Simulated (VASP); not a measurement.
# Tm3ZrO (P4/mmm) in VASP: relaxation of cell and atoms with PBE

Aim: the relaxation of cell and atoms of Tm3ZrO with PBE.

Program: VASP 6.6.1. These are calculated values, not measurements. Logs are shortened: lines on timing, memory, paths and dates and some standing lists are left out, and cuts for length are marked.

**1. The cell of the first run**

It takes space group P4/mmm (No. 123, tetragonal). Conventional cell: a = 6.399 Å, b = 6.399 Å, c = 3.922 Å, α = 90.00°, β = 90.00°, γ = 90.00°. Within 4.2 Å of Tm (site symmetry mmm) lie 4 Tm at 3.20 to 3.92 Å and 2 Zr at 3.20 Å and 4 O at 3.75 Å. Tm (site symmetry 4/mmm) has 6 Tm at 3.20 to 3.92 Å within 4.2 Å. Zr (site symmetry 4/mmm) has 2 O at 1.96 Å within 2.6 Å. O (site symmetry 4/mmm) has 2 Zr at 1.96 Å within 2.6 Å.

The cell was generated, and may not be a known phase.

**2. Relaxation of cell and atoms, PBE**

INCAR

```
ALGO     = Normal         # electronic algorithm
EDIFF    = 1E-7           # SCF threshold, eV
EDIFFG   = -0.01          # ionic threshold
ENCUT    = 600            # plane-wave cutoff, eV
GGA      = PE             # functional
GGA_COMPAT= F            
IBRION   = 2              # ionic algorithm
ISIF     = 3              # what is computed and relaxed
ISMEAR   = 0              # smearing method
LASPH    = T              # aspherical terms in the spheres
LCHARG   = F              # write CHGCAR
LMAXMIX  = 6              # l up to which the mixer works
LREAL    = F              # projectors in reciprocal space
LWAVE    = F              # write WAVECAR
NELM     = 200            # most SCF steps
NELMIN   = 4            
NSW      = 100            # ionic steps
PREC     = Accurate       # precision mode
SIGMA    = 0.1            # smearing width, eV
```

KPOINTS

```
k-points
0
Gamma
  6 6 10
```

POSCAR

```
Tm3ZrO
1.0
    6.3986481262      0.0000000000      0.0000000000
    0.0000000000      6.3986481262      0.0000000000
    0.0000000000      0.0000000000      3.9219117817
Tm Zr O
3 1 1
Direct
    0.0000000000      0.5000000000      0.0000000000
    0.5000000000      0.0000000000      0.0000000000
    0.0000000000      0.0000000000      0.0000000000
    0.5000000000      0.5000000000      0.0000000000
    0.5000000000      0.5000000000      0.5000000000
```

Potentials or basis: VASP PAW PBE potentials, release 64 (Tm_3, Zr_sv, O), 4f in core.

Run with:

```console
cat potpaw_PBE.64/Tm_3/POTCAR potpaw_PBE.64/Zr_sv/POTCAR potpaw_PBE.64/O/POTCAR > POTCAR
mpirun -np 1 vasp_std > vasp.out
```

OUTCAR:

```text
EDIFF = 1E-7
   EDIFFG = -0.01
   ENCUT = 600
   GGA = PE
   IBRION = 2
   ISIF = 3
   ISMEAR = 0
   LASPH = T
   LREAL = F
   NELM = 200
   NELMIN = 4
   NSW = 100
   PREC = Accurate

 ion  position               nearest neighbor table
   1  0.000  0.500  0.000-   3 3.20   4 3.20   3 3.20   4 3.20
   2  0.500  0.000  0.000-   3 3.20   4 3.20   4 3.20   3 3.20
   3  0.000  0.000  0.000-   1 3.20   2 3.20   1 3.20   2 3.20
   4  0.500  0.500  0.000-   5 1.96   5 1.96   1 3.20   2 3.20   2 3.20   1 3.20
   5  0.500  0.500  0.500-   4 1.96   4 1.96

  LATTYP: Found a simple tetragonal cell.
 ALAT       =     6.3986481262
 C/A-ratio  =     0.6129281849

  Lattice vectors:

 A1 = (   6.3986481262,   0.0000000000,   0.0000000000)
 A2 = (   0.0000000000,   6.3986481262,   0.0000000000)
 A3 = (   0.0000000000,   0.0000000000,   3.9219117817)

Analysis of symmetry for initial positions (statically):
=====================================================================
 Subroutine PRICEL returns:
 Original cell was already a primitive cell.

 Routine SETGRP: Setting up the symmetry group for a
 simple tetragonal supercell.

 Subroutine GETGRP returns: Found 16 space group operations
 (whereof 16 operations were pure point group operations)
 out of a pool of 16 trial point group operations.

The static configuration has the point symmetry D_4h.

Analysis of symmetry for dynamics (positions and initial velocities):
=====================================================================
 Subroutine PRICEL returns:
 Original cell was already a primitive cell.

 Routine SETGRP: Setting up the symmetry group for a
 simple tetragonal supercell.

 Subroutine GETGRP returns: Found 16 space group operations
 (whereof 16 operations were pure point group operations)
 out of a pool of 16 trial point group operations.

The dynamic configuration has the point symmetry D_4h.

 Subroutine INISYM returns: Found 16 space group operations
 (whereof 16 operations are pure point group operations),
 and found     1 'primitive' translations

----------------------------------------------------------------------------------------

                                     Primitive cell

  volume of cell :     160.5736

  direct lattice vectors                    reciprocal lattice vectors
     6.398648126  0.000000000  0.000000000     0.156283012  0.000000000  0.000000000
[... 100 lines left out ...]
   POTIM  = 0.5000    time-step for ionic-motion
   TEBEG  =    0.0;   TEEND  =   0.0 temperature during run
   PSTRESS=    0.0 pullay stress
   NELECT =      45.0000    total number of electrons
   NUPDOWN=      -1.0000    fix difference up-down
   EMIN   =  10.00;   EMAX   =-10.00  energy-range for DOS
   EFERMI =   0.00;   METHOD = LEGACY
   ISMEAR =     0;   SIGMA  =   0.10  broadening in eV -4-tet -1-fermi 0-gaus
   EFERMI_NEDOS =   21; number of points for ismear=-14 and -15
   IALGO  =     38    algorithm
   IMIX   =      4    mixing-type and parameters
     AMIX     =   0.40;   BMIX     =  1.00
     AMIX_MAG =   1.60;   BMIX_MAG =  1.00
  volume/ion in A,a.u.               =      32.11       216.72
  Fermi-wavevector in a.u.,A,eV,Ry     =   1.071324  2.024509 15.615890  1.147736
  Thomas-Fermi vector in A             =   2.207061
   LORBIT       =      0    0 simple, 1 ext, 2 COOP (PROOUT), +10 PAW based schemes
   GGA     = PE    functional components
   LHFCALC =     F    Hartree Fock is set to
   AEXX    =    0.0000 exact exchange contribution
   IVDW    =     0    specifies the selected vdW correction
   LEPSILON=     F    determine dielectric tensor
   LRPA    =     F    only Hartree local field effects (RPA)
 conjugate gradient relaxation of ions
 non-spin polarized calculation
 Gauss-broadening in eV      SIGMA  =   0.10
  energy-cutoff  :      600.00
  volume of cell :      160.57
 maximum number of plane-waves:      5416
 NGX is ok and might be reduce to    54
   NGX = 25   NGY = 25   NGZ = 15

--------------------------------------- Ionic step        1  -------------------------------------------

 number of electron      45.0000003 magnetization

 Free energy of the ion-electron system (eV)
  ---------------------------------------------------
  ext. energy  EPLUGINS =         0.00000000
  ---------------------------------------------------
  free energy    TOTEN  =       -26.61514772 eV

  energy without entropy =      -26.57382263  energy(sigma->0) =      -26.59448517

------------------------ aborting loop because EDIFF is reached ----------------------------------------

  FORCE on cell =-STRESS in cart. coord.  units (eV):
  Direction    XX          YY          ZZ          XY          YZ          ZX
  --------------------------------------------------------------------------------------
  -------------------------------------------------------------------------------------
  Total       -0.1882187     -0.1882187      0.4122337      0.0000000     -0.0000000      0.0000000
  in kB       -1.8780147     -1.8780147      4.1132000      0.0000000     -0.0000000      0.0000000
  external PRESSURE =       0.1190568 kB  Pullay stress =       0.0000000 kB
[... 104 lines left out ...]
--------------------------------------- Ionic step        4  -------------------------------------------

 number of electron      45.0000005 magnetization

 Free energy of the ion-electron system (eV)
  ---------------------------------------------------
  ext. energy  EPLUGINS =         0.00000000
  ---------------------------------------------------
  free energy    TOTEN  =       -26.61601458 eV

  energy without entropy =      -26.57539369  energy(sigma->0) =      -26.59570414

 E-fermi :   2.4887     XC(G=0):  -8.8919

 val. band max:        2.4858300994   @ k =   0.5000   0.1667   0.4000
 cond. band min:       2.4951813071   @ k =   0.5000   0.0000   0.4000
 fundamental gap:      0.0093512077
 Fermi energy:         2.4886501502

 k-point     1 :       0.0000    0.0000    0.0000
  band No.  band energies     occupation
      1     -46.4323      2.00000
      2     -24.7253      2.00000
      3     -24.5795      2.00000
      4     -24.5795      2.00000
      5     -23.8030      2.00000
      6     -23.8030      2.00000
[... 709 lines left out ...]
     26       3.1929      0.00000
     27       3.3607      0.00000

 [... further k-points ...]

------------------------ aborting loop because EDIFF is reached ----------------------------------------

  FORCE on cell =-STRESS in cart. coord.  units (eV):
  Direction    XX          YY          ZZ          XY          YZ          ZX
  --------------------------------------------------------------------------------------
  -------------------------------------------------------------------------------------
  Total       -0.0048715     -0.0048715     -0.0038861      0.0000000      0.0000000      0.0000000
  in kB       -0.0487338     -0.0487338     -0.0388754      0.0000000      0.0000000      0.0000000
  external PRESSURE =      -0.0454477 kB  Pullay stress =       0.0000000 kB
[... 20 lines left out ...]
  FREE ENERGIE OF THE ION-ELECTRON SYSTEM (eV)
  ---------------------------------------------------
  free  energy   TOTEN  =       -26.6160145811 eV

  energy  without entropy=      -26.5753936928  energy(sigma->0) =      -26.59570414

 reached required accuracy - stopping structural energy minimisation
```

OSZICAR:

```text
N       E                     dE             d eps       ncg     rms          rms(c)
DAV:   1     0.545016079377E+03    0.54502E+03   -0.20695E+04  3256   0.170E+03
[... 41 lines left out ...]
DAV:   3    -0.266161428202E+02    0.41901E-03   -0.19099E-03  5641   0.222E-01    0.790E-02
DAV:   4    -0.266159989425E+02    0.14388E-03   -0.77586E-04  5995   0.156E-01    0.537E-02
DAV:   5    -0.266159979402E+02    0.10024E-05   -0.14271E-04  6253   0.621E-02    0.322E-02
DAV:   6    -0.266160093498E+02   -0.11410E-04   -0.21753E-05  6463   0.256E-02    0.142E-02
DAV:   7    -0.266160148630E+02   -0.55132E-05   -0.13337E-05  6288   0.211E-02    0.416E-03
DAV:   8    -0.266160145133E+02    0.34969E-06   -0.25119E-06  5327   0.792E-03    0.164E-03
DAV:   9    -0.266160145811E+02   -0.67790E-07   -0.25513E-07  3128   0.280E-03
   4 F= -.26616015E+02 E0= -.26595704E+02  d E =-.160406E-03
```

CONTCAR:

```text
Tm3ZrO
   1.00000000000000
     6.3837935944455708    0.0000000000000000    0.0000000000000000
     0.0000000000000000    6.3837935944455708    0.0000000000000000
     0.0000000000000000   -0.0000000000000000    3.9299670075980662
  Tm              Zr              O
     3     1     1
Direct
     0.0000000000000000    0.5000000000000000    0.0000000000000000
     0.5000000000000000    0.0000000000000000    1.0000000000000000
     0.0000000000000000    0.0000000000000000    1.0000000000000000
     0.5000000000000000    0.5000000000000000    0.0000000000000000
     0.5000000000000000    0.5000000000000000    0.5000000000000000

  0.00000000E+00  0.00000000E+00  0.00000000E+00
  0.00000000E+00  0.00000000E+00  0.00000000E+00
  0.00000000E+00  0.00000000E+00  0.00000000E+00
  0.00000000E+00  0.00000000E+00  0.00000000E+00
  0.00000000E+00  0.00000000E+00  0.00000000E+00
```

Wall time 11 min (1 thread of Intel Xeon 6975P-C (Granite Rapids), shared host); peak memory 0.54 GiB.

What came out:

| Quantity | Value |
| --- | --- |
| Free energy | -26.6160 eV |
| Relaxed volume | 32.03 Å³/atom |
| Relaxed cell | a = 6.384 Å, b = 6.384 Å, c = 3.930 Å, α = 90.00°, β = 90.00°, γ = 90.00° |
| Space group after relaxing (to 0.1 Å) | P4/mmm (No. 123) |
| Energy gained by relaxing | 0.2 meV/atom |
| Ionic steps | 4 |
| Pressure after relaxing | 0.0 GPa |
| Band gap on the k mesh | zero (an odd number of electrons rules out a gap without spin polarisation) |

The path:
| step | energy change (eV) | largest force (eV/Å) | pressure (GPa) | volume (Å³) |
| --- | --- | --- | --- | --- |
| 1 | 0.0000 | 0.0000 | 0.01 | 160.57 |
| 2 | -0.0004 | 0.0000 | -0.18 | 160.63 |
| 3 | -0.0007 | 0.0000 | -0.11 | 160.61 |
| 4 | -0.0009 | 0.0000 | 0.00 | 160.16 |

Final structure:
```xyz
5
Lattice="6.3838 0.0000 0.0000 0.0000 6.3838 0.0000 0.0000 0.0000 3.9300" Properties=species:S:1:pos:R:3 pbc="T T T"
Tm    0.0000    3.1919    0.0000
Tm    3.1919    0.0000    3.9300
Tm    0.0000    0.0000    3.9300
Zr    3.1919    3.1919    0.0000
O     3.1919    3.1919    1.9650
```

Levels at points of the mesh, in eV from the Fermi level:
```tsv
k point	band 19	band 20	band 21	band 22	band 23	band 24	band 25	band 26
(0.00, 0.00, 0.00)	-1.90	-1.64	-1.29	-0.57	-0.14	0.48	0.89	0.90
(0.50, 0.00, 0.00)	-2.44	-0.86	-0.31	-0.23	-0.13	0.11	0.13	0.88
(0.50, 0.50, 0.00)	-1.72	-1.72	-1.35	0.56	0.57	0.57	0.70	1.51
(0.00, 0.00, 0.50)	-1.20	-0.88	-0.57	-0.57	-0.55	-0.33	-0.30	1.75
(0.50, 0.00, 0.50)	-1.82	-0.57	-0.38	-0.29	-0.20	0.06	0.47	0.90
(0.50, 0.50, 0.50)	-0.67	-0.64	-0.64	-0.42	0.20	0.20	0.32	1.01
```

Caveat: spin-orbit coupling is left out, which moves the levels of the heavy elements; the 4f electrons are frozen in the core, so they carry no moment and show no levels; an odd number of electrons without spin polarisation forces a metal; a magnetic or distorted state may lie lower; the run has no spin polarisation. With open d or f shells a metallic result of PBE can be an artefact of self-interaction; +U or a hybrid may open a gap.
